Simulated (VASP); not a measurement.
A run of VASP 6.6.1 is set up as follows.

File INCAR:

```
SYSTEM = Mg32O33
  ALGO = Normal
  EDIFF = 1E-6
  ENCUT = 520
  GGA = PS
  ISIF = 2
  ISMEAR = -1
  ISYM = 0
  LASPH = .True.
  LCHARG = .False.
  LREAL = Auto
  LWAVE = .False.
  NBANDS = 169
  NELM = 80
  PREC = Accurate
  SIGMA = 0.05
```

The input KPOINTS:

```
Automatic mesh
0
Gamma
  1 1 1
  0.25 0.25 0.25
```

File POSCAR:

```
Mg32O33
1.0
    8.4288080000      0.0000000000      0.0000000000
    0.0000000000      8.4288080000      0.0000000000
    0.0000000000      0.0000000000      8.4288080000
O Mg
33 32
Direct
    0.2499550000      0.9993860000      0.0004980000
    0.2499510000      0.9993900000      0.5004970000
    0.2499530000      0.4993880000      0.0005000000
    0.2016520000      0.4510970000      0.5496870000
    0.7499520000      0.9993860000      0.0004970000
    0.7499520000      0.9993870000      0.5004970000
    0.7499520000      0.4993890000      0.0004990000
    0.7499520000      0.4993870000      0.5004970000
    0.9990830000      0.2485180000      0.0028930000
    0.9915950000      0.2410300000      0.5014900000
    0.0002040000      0.7491390000      0.0004970000
    0.0014660000      0.7478760000      0.5004960000
    0.4997050000      0.2496390000      0.0004980000
    0.4984410000      0.2509000000      0.5004970000
    0.5008220000      0.7502570000      0.9981020000
    0.5083050000      0.7577400000      0.4995000000
    0.0001800000      0.9993620000      0.2507500000
    0.9990840000      0.9969750000      0.7513240000
    0.0013910000      0.4993510000      0.2519190000
    0.9916050000      0.4981370000      0.7588410000
    0.5008220000      0.0017990000      0.2496710000
    0.4997280000      0.9994120000      0.7502400000
    0.5082930000      0.5006400000      0.2421600000
    0.4985170000      0.4994260000      0.7490740000
    0.2499150000      0.2508270000      0.2519190000
    0.2487050000      0.2410420000      0.7588380000
    0.2512050000      0.7577280000      0.2421600000
    0.2499920000      0.7479510000      0.7490740000
    0.7499280000      0.2496150000      0.2507500000
    0.7475410000      0.2485180000      0.7513240000
    0.7523640000      0.7502560000      0.2496710000
    0.7499760000      0.7491630000      0.7502390000
    0.2982300000      0.5476520000      0.4513310000
    0.9991060000      0.9989110000      0.0009340000
    0.9962330000      0.9982780000      0.5011370000
    0.9961670000      0.4987110000      0.0015910000
    0.9838640000      0.4978970000      0.5018650000
    0.5008000000      0.9998670000      0.0000560000
    0.5036750000      0.0004980000      0.4998570000
    0.5037420000      0.5000640000      0.9994030000
    0.5160380000      0.5008880000      0.4991150000
    0.2492760000      0.2456000000      0.0015910000
    0.2484610000      0.2333090000      0.5018660000
    0.2506280000      0.7531760000      0.9994030000
    0.2514540000      0.7654680000      0.4991140000
    0.7494770000      0.2485410000      0.0009350000
    0.7488420000      0.2456650000      0.5011370000
    0.7504330000      0.7502350000      0.0000560000
    0.7510630000      0.7531120000      0.4998570000
    0.2506190000      0.0005140000      0.2468430000
    0.2492860000      0.9982630000      0.7541490000
    0.2511750000      0.5006100000      0.2339690000
    0.2487440000      0.4981770000      0.7670300000
    0.7503910000      0.9998250000      0.2496820000
    0.7495180000      0.9989530000      0.7513100000
    0.7510780000      0.5000550000      0.2468420000
    0.7488270000      0.4987200000      0.7541510000
    0.9992260000      0.2486590000      0.2528360000
    0.9988370000      0.2482720000      0.7515930000
    0.0023590000      0.7500460000      0.2498680000
    0.9992980000      0.7469780000      0.7511220000
    0.5006120000      0.2517920000      0.2498670000
    0.4975450000      0.2487320000      0.7511220000
    0.5010740000      0.7505100000      0.2493920000
    0.5006830000      0.7501190000      0.7481610000
```

Potentials or basis: VASP PAW PBE potentials, release 64 (O, Mg).

Launch:

```console
$ cat potpaw_PBE.64/O/POTCAR potpaw_PBE.64/Mg/POTCAR > POTCAR
$ mpirun -np 1 vasp_std > vasp.out
```

(1) Estimate the band gap on the k mesh.

(2) Estimate the largest force.

(3) What does it give for the pressure?

## Answers

(1) 5.04 eV.

(2) 0.257 eV/Å.

(3) 3.3 GPa.

Caveat: the PAW data sets were made with another functional, which shifts forces and pressure a little.

Cost: the PBEsol single point behind this (65 atoms in its input) took 14 min of wall time on one MPI rank of Intel Xeon (Emerald Rapids). The host was shared, so the time is rough.
